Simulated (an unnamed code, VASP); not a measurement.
## Two plane-wave programs on C

```
C
1.0
     2.48962    0.00000    0.00000
    -1.24481    2.15608    0.00000
     0.00000    0.00000    8.21427
C
8
Direct
  0.97356 0.94713 0.09294
  0.02644 0.05287 0.59294
  0.02644 0.05287 0.40706
  0.97356 0.94713 0.90706
  0.31143 0.62286 0.15554
  0.68857 0.37714 0.65554
  0.35524 0.71047 0.34446
  0.64476 0.28953 0.84446
```

Change from the starting cell: mode 4 frozen in at +0.000 Å and mode 5 at -0.114 Å (largest displacements).

Alike in both runs: task single point; functional LDA; k mesh 12 × 12 × 4; occupations gaussian, width 0.05 eV; no spin polarisation.

|  | VASP | unnamed code |
| --- | --- | --- |
| version | VASP 6.6.1 | unnamed code |
| potentials or method | VASP PAW LDA potentials, release 64 (C), cutoff 520 eV | scalar-relativistic, plane waves, PAW |
| valence electrons in the cell | 32 | 32 |

|  | VASP | unnamed code | unnamed code less VASP |
| --- | --- | --- | --- |
| gap on the k mesh at the Fermi level (eV) | 4.55 | 4.56 | +0.011 |
| least direct gap on the mesh (eV) | 5.36 | 5.36 | +0.002 |
| pressure (GPa) | 1.8 | 0.1 | -1.71 |
| traceless stress, the component that is largest in VASP (GPa) | -1.08 | -1.10 | -0.023 |
| rms of the force components (eV/Å) | 0.416 | 0.417 | +0.0011 |

LDA's correlation is that of Perdew and Zunger in VASP and of Perdew and Wang (1992) in the unnamed code. Atom by atom the forces differ by 0.006 eV/Å (rms over components).

Cost of the runs:

|  | VASP | unnamed code |
| --- | --- | --- |
| wall time | not given | 26 s |
| run on | 1 core | 2 threads |
| processor | Intel Xeon Platinum 8259CL (Skylake/Cascade Lake) | Arm Neoverse N1 |
| launch command | `mpirun -np 1 vasp_std > vasp.out` | `dft run input.yaml --threads 2 --pin off --max-ram 4096MiB --backend cpu --events-out ev --progress --plain --runs-dir out` |

Each run was timed once on a host shared with other jobs, which can slow it. A run may also have computed things that aren't shown. The unnamed code was a development build.
